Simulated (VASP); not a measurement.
Write the native input for VASP 6.6.1 that does the following.

* Task: single point
* Functional: LDA
* Potentials or basis: VASP PAW LDA potentials, release 64 (In_d, P)
* Cutoff: 400 eV
* k mesh: 9 × 9 × 1
* Occupations: gaussian, width 0.02 eV
* Spin: no spin polarisation
* Dipole correction: yes
* Further INCAR settings: ALGO = Normal; EDIFF = 1e-06; NBANDS = 16; NELMDL = -8

The structure of InP lies in POSCAR:

```
InP
1.0
    4.2780000000      0.0000000000      0.0000000000
   -2.1390000000      3.7048566774      0.0000000000
    0.0000000000      0.0000000000     28.0000000000
In P
1 1
Direct
    0.3333333333      0.6666666667      0.5025535714
    0.6666666667      0.3333333333      0.4974464286
```

One way to write it, as run:

INCAR

```
SYSTEM = InP
PREC = Accurate ; ENCUT = 400
EDIFF = 1E-6 ; ISMEAR = 0
SIGMA = 0.02 ; LREAL = .FALSE.
LASPH = .TRUE. ; NELM = 120
ALGO = Normal ; ISIF = 2
LWAVE = .FALSE. ; LCHARG = .FALSE.
LDIPOL = .TRUE. ; IDIPOL = 3
DIPOL = 0.5 0.5 0.500 ; NBANDS = 16
GGA_COMPAT = .FALSE. ; NELMDL = -8
```

KPOINTS

```
regular mesh
0
G
  9 9 1
  0 0 0
```

Potentials or basis: VASP PAW LDA potentials, release 64 (In_d, P).

Launch:

```console
$ cat potpaw_LDA.64/In_d/POTCAR potpaw_LDA.64/P/POTCAR > POTCAR
$ mpirun -np 1 vasp_std > vasp.out
```

Results of the run:

* Largest force: 0.054 eV/Å
* Band gap on the k mesh: 0.12 eV, indirect (least direct gap 0.77 eV)

Caveat: spin-orbit coupling is left out, which moves the levels of the heavy elements.

Wall time 84 s on 1 thread of AMD EPYC 7R43 64-Core Processor (Zen 3), on a shared host, peak memory 0.28 GiB.
